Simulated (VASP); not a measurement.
# Lu (P6_3/mmc) in VASP: further runs, part 2 of 3

VASP 6.6.1. Earlier steps stand in the parts before.

**3. Single point, r2SCAN+D3(BJ)**

This run uses another cell than the first one, of 28.49 Å³/atom.

POSCAR

```
Lu
1.0
    3.4814566877      0.0000000000      0.0000000000
   -1.7407283438      3.0150299337      0.0000000000
    0.0000000000      0.0000000000      5.4278289094
Lu
2
Direct
    0.6666666667      0.3333333333      0.7500000000
    0.3333333333      0.6666666667      0.2500000000
```

INCAR.step1

```
SYSTEM = Lu
PREC     = Accurate       ! precision mode
ENCUT    = 520            ! plane-wave cutoff, eV
ISMEAR   = -1             ! smearing method
SIGMA    = 0.05           ! smearing width, eV
LREAL    = .False.        ! projectors in reciprocal space
LASPH    = .True.         ! aspherical terms in the spheres
NELM     = 80             ! most SCF steps
NBANDS   = 32             ! bands
GGA      = PE             ! functional
ALGO     = Normal         ! electronic algorithm
EDIFF    = 1E-4           ! SCF threshold, eV
LWAVE    = .True.         ! write WAVECAR
LCHARG   = .False.        ! write CHGCAR
```

INCAR.step2

```
SYSTEM = Lu
PREC     = Accurate       ! precision mode
ENCUT    = 520            ! plane-wave cutoff, eV
EDIFF    = 1E-7           ! SCF threshold, eV
ISMEAR   = -1             ! smearing method
SIGMA    = 0.05           ! smearing width, eV
LREAL    = .False.        ! projectors in reciprocal space
LASPH    = .True.         ! aspherical terms in the spheres
NELM     = 80             ! most SCF steps
ALGO     = Normal         ! electronic algorithm
ISIF     = 2              ! what is computed and relaxed
LWAVE    = .False.        ! write WAVECAR
LCHARG   = .True.         ! write CHGCAR
METAGGA  = R2SCAN         ! meta-GGA
LMIXTAU  = .True.       
IVDW     = 12             ! dispersion correction
VDW_S6   = 1.0          
VDW_S8   = 0.78981345   
VDW_A1   = 0.49484001   
VDW_A2   = 5.73083694   
LELF     = .True.         ! ELF
LVHAR    = .True.       
NBANDS   = 32             ! bands
ISTART   = 1
```

KPOINTS

```
regular mesh
0
Gamma
  9 9 5
  0 0 0
```

Potentials or basis: VASP PAW PBE potentials, release 64 (Lu).

On the command line:

```sh
$ cat potpaw_PBE.64/Lu/POTCAR > POTCAR
$ cp INCAR.step1 INCAR
$ mpirun -np 1 vasp_std > vasp.out
$ cp INCAR.step2 INCAR
$ mpirun -np 1 vasp_std > vasp.out
```

OUTCAR:

```text
SYSTEM = Lu
   PREC = Accurate
   ENCUT = 520
   EDIFF = 1E-7
   ISMEAR = -1
   LREAL = .False.
   LASPH = .True.
   NELM = 80
   ISIF = 2
   METAGGA = R2SCAN
   IVDW = 12
   ISTART = 1
 IVDW          = 12

 ion  position               nearest neighbor table
   1  0.667  0.333  0.750-   2 3.38   2 3.38   2 3.38   2 3.38   2 3.38   2 3.38
   2  0.333  0.667  0.250-   1 3.38   1 3.38   1 3.38   1 3.38   1 3.38   1 3.38

  LATTYP: Found a hexagonal cell.
 ALAT       =     3.4814566877
 C/A-ratio  =     1.5590683430

  Lattice vectors:

 A1 = (   3.4814566877,   0.0000000000,   0.0000000000)
 A2 = (  -1.7407283438,   3.0150299337,   0.0000000000)
 A3 = (   0.0000000000,   0.0000000000,   5.4278289094)

Analysis of symmetry for initial positions (statically):
=====================================================================
 Subroutine PRICEL returns:
 Original cell was already a primitive cell.

 Routine SETGRP: Setting up the symmetry group for a
 hexagonal supercell.

 Subroutine GETGRP returns: Found 24 space group operations
 (whereof 12 operations were pure point group operations)
 out of a pool of 24 trial point group operations.

The static configuration has the point symmetry D_3d.
 The point group associated with its full space group is D_6h.

Analysis of symmetry for dynamics (positions and initial velocities):
=====================================================================
 Subroutine PRICEL returns:
 Original cell was already a primitive cell.

 Routine SETGRP: Setting up the symmetry group for a
 hexagonal supercell.

 Subroutine GETGRP returns: Found 24 space group operations
 (whereof 12 operations were pure point group operations)
 out of a pool of 24 trial point group operations.

The dynamic configuration has the point symmetry D_3d.
 The point group associated with its full space group is D_6h.

 Subroutine INISYM returns: Found 24 space group operations
 (whereof 12 operations are pure point group operations),
 and found     1 'primitive' translations

----------------------------------------------------------------------------------------

                                     Primitive cell

  volume of cell :      56.9743

  direct lattice vectors                    reciprocal lattice vectors
     3.481456688  0.000000000  0.000000000     0.287236088  0.165835833  0.000000000
    -1.740728344  3.015029934  0.000000000     0.000000000  0.331671666  0.000000000
     0.000000000  0.000000000  5.427828909     0.000000000  0.000000000  0.184235726

  length of vectors
     3.481456688  3.481456688  5.427828909     0.331671666  0.331671666  0.184235726

  position of ions in fractional coordinates (direct lattice)
     0.666666667  0.333333333  0.750000000
     0.333333333  0.666666667  0.250000000

  ion indices of the primitive-cell ions
   primitive index   ion index
                 1           1
                 2           2

----------------------------------------------------------------------------------------

 KPOINTS: regular mesh

Automatic generation of k-mesh.
 Grid dimensions read from file:
 generate k-points for:    9    9    5

 Generating k-lattice:

  Cartesian coordinates                     Fractional coordinates (reciprocal lattice)
     0.031915121  0.018426204  0.000000000     0.111111111  0.000000000  0.000000000
     0.000000000  0.036852407  0.000000000     0.000000000  0.111111111  0.000000000
     0.000000000  0.000000000  0.036847145     0.000000000  0.000000000  0.200000000

  Length of vectors
     0.036852407  0.036852407  0.036847145

  Shift w.r.t. Gamma in fractional coordinates (k-lattice)
     0.000000000  0.000000000  0.000000000

 Subroutine IBZKPT returns following result:
 ===========================================

 Found     36 irreducible k-points:

 Following reciprocal coordinates:
            Coordinates               Weight
  0.000000  0.000000  0.000000      1.000000
  0.111111  0.000000  0.000000      6.000000
  0.222222  0.000000  0.000000      6.000000
  0.333333  0.000000  0.000000      6.000000
  0.444444  0.000000  0.000000      6.000000
  0.111111  0.111111  0.000000      6.000000
[... 16 lines left out ...]
  0.333333  0.222222  0.200000     24.000000
  0.333333  0.333333  0.200000      4.000000
 [... further k-points ...]
   k-points           NKPTS =     36   k-points in BZ     NKDIM =     36   number of bands    NBANDS=     32
   number of dos      NEDOS =    301   number of ions     NIONS =      2
   total plane-waves  NPLWV =  31360
   dimension x,y,z NGX =    28 NGY =   28 NGZ =   40
   dimension x,y,z NGXF=    56 NGYF=   56 NGZF=   80
   ions per type =               2
   NGX,Y,Z   is equivalent  to a cutoff of  13.37, 13.37, 12.25 a.u.
   NGXF,Y,Z  is equivalent  to a cutoff of  26.74, 26.74, 24.50 a.u.
 SYSTEM =  Lu
   PREC   = accura    normal or accurate (medium, high low for compatibility)
   ISTART =      1    job   : 0-new  1-cont  2-samecut
   ICHARG =      0    charge: 1-file 2-atom 10-const
   ISPIN  =      1    spin polarized calculation?
   LNONCOLLINEAR =      F non collinear calculations
   LSORBIT =      F    spin-orbit coupling
   LASPH  =      T    aspherical Exc in radial PAW
   ENCUT  =  520.0 eV  38.22 Ry    6.18 a.u.   6.47  6.47 10.09*2*pi/ulx,y,z
   NELM   =     80;   NELMIN=  2; NELMDL=  0     # of ELM steps
   EDIFF  = 0.1E-06   stopping-criterion for ELM
   LREAL  =      F    real-space projection
   EDIFFG = 0.1E-05   stopping-criterion for IOM
   NSW    =      0    number of steps for IOM
   IBRION =     -1    ionic relax: 0-MD 1-quasi-New 2-CG
   NFREE  =      0    steps in history (QN), initial steepest desc. (CG)
   ISIF   =      2    stress and relaxation
   ISYM   =      2    0-nonsym 1-usesym 2-fastsym
   POTIM  = 0.5000    time-step for ionic-motion
   TEBEG  =    0.0;   TEEND  =   0.0 temperature during run
   PSTRESS=    0.0 pullay stress
   NELECT =      50.0000    total number of electrons
   NUPDOWN=      -1.0000    fix difference up-down
   EMIN   =  10.00;   EMAX   =-10.00  energy-range for DOS
   EFERMI =   0.00;   METHOD = LEGACY
   ISMEAR =    -1;   SIGMA  =   0.05  broadening in eV -4-tet -1-fermi 0-gaus
   EFERMI_NEDOS =   21; number of points for ismear=-14 and -15
   IALGO  =     38    algorithm
   IMIX   =      4    mixing-type and parameters
     AMIX     =   0.40;   BMIX     =  1.00
     AMIX_MAG =   1.60;   BMIX_MAG =  1.00
  volume/ion in A,a.u.               =      28.49       192.24
  Fermi-wavevector in a.u.,A,eV,Ry     =   1.567371  2.961902 33.424793  2.456653
  Thomas-Fermi vector in A             =   2.669561
   LORBIT       =      0    0 simple, 1 ext, 2 COOP (PROOUT), +10 PAW based schemes
   METAGGA = R2SCAN    functional components
   LHFCALC =     F    Hartree Fock is set to
   AEXX    =    0.0000 exact exchange contribution
   IVDW    =    12    specifies the selected vdW correction
   LEPSILON=     F    determine dielectric tensor
   LRPA    =     F    only Hartree local field effects (RPA)
 non-spin polarized calculation
  energy-cutoff  :      520.00
  volume of cell :       56.97
 maximum number of plane-waves:      1550
 NGX is ok and might be reduce to    28

 number of electron      50.0000023 magnetization

 Free energy of the ion-electron system (eV)
  ---------------------------------------------------
  ext. energy  EPLUGINS =         0.00000000
  ---------------------------------------------------
  free energy    TOTEN  =       -76.12118391 eV

  energy without entropy =      -76.09317999  energy(sigma->0) =      -76.10718195

 E-fermi :   2.2514     XC(G=0): -11.7184

 val. band max:        2.2331318743   @ k =   0.3333   0.1111   0.4000
 cond. band min:       2.2814598845   @ k =   0.4444   0.1111   0.4000
 fundamental gap:      0.0483280102
 Fermi energy:         2.2513846023

 k-point     1 :       0.0000    0.0000    0.0000
  band No.  band energies     occupation
      1     -55.5827      2.00000
      2     -55.5397      2.00000
      3     -25.9133      2.00000
      4     -25.4276      2.00000
      5     -25.4275      2.00000
      6     -25.3356      2.00000
[... 24 lines left out ...]
     31       6.0842      0.00000
     32       6.0842      0.00000
[... 774 lines left out ...]
      2     -55.5398      2.00000
      3     -25.7112      2.00000
      4     -25.7112      2.00000
      5     -25.7103      2.00000
      6     -25.5494      2.00000
[... 24 lines left out ...]
     31       8.2453      0.00000
     32       8.2453      0.00000

 [... further k-points ...]

------------------------ aborting loop because EDIFF is reached ----------------------------------------

 Edisp (eV)   -0.34455

 E8    (eV) :    -0.1490

  FORCE on cell =-STRESS in cart. coord.  units (eV):
  Direction    XX          YY          ZZ          XY          YZ          ZX
  --------------------------------------------------------------------------------------
  -------------------------------------------------------------------------------------
  Total       0.11660     0.11660     0.10060     0.00000    -0.00000     0.00000
  in kB       3.27892     3.27892     2.82897     0.00000    -0.00000     0.00000
  external pressure =        3.13 kB  Pullay stress =        0.00 kB

 VOLUME and BASIS-vectors are now :
 -----------------------------------------------------------------------------
  energy-cutoff  :      520.00
  volume of cell :       56.97
      direct lattice vectors                 reciprocal lattice vectors
     3.481456688  0.000000000  0.000000000     0.287236088  0.165835833  0.000000000
    -1.740728344  3.015029934  0.000000000     0.000000000  0.331671666  0.000000000
     0.000000000  0.000000000  5.427828909     0.000000000  0.000000000  0.184235726

 POSITION                                       TOTAL-FORCE (eV/Angst)
 -----------------------------------------------------------------------------------
      1.74073      1.00501      4.07087         0.000000     -0.000000      0.000000
     -0.00000      2.01002      1.35696        -0.000000      0.000000      0.000000
 -----------------------------------------------------------------------------------
    total drift:                               -0.000000      0.000000     -0.000000

  FREE ENERGIE OF THE ION-ELECTRON SYSTEM (eV)
  ---------------------------------------------------
  free  energy   TOTEN  =       -76.4657372405 eV

  energy  without entropy=      -76.4377333273  energy(sigma->0) =      -76.45173528
```

Wall time 4.8 min (1 thread of Intel Xeon 8481C, shared host); peak memory 0.22 GiB.

Results:

```
Free energy                : -76.4657 eV
Pressure                   : 0.3 GPa
Band gap on the k mesh     : zero (bands 25 and 26 overlap by 1.68 eV)
Dispersion energy per atom : -0.172 eV
```

Caveat: the PAW data sets were made with another functional, which shifts forces and pressure a little; spin-orbit coupling is left out, which moves the levels of the heavy elements.

[end of part 2 of 3]

The gap in the log of VASP goes by the Fermi energy; the results here count the filled bands.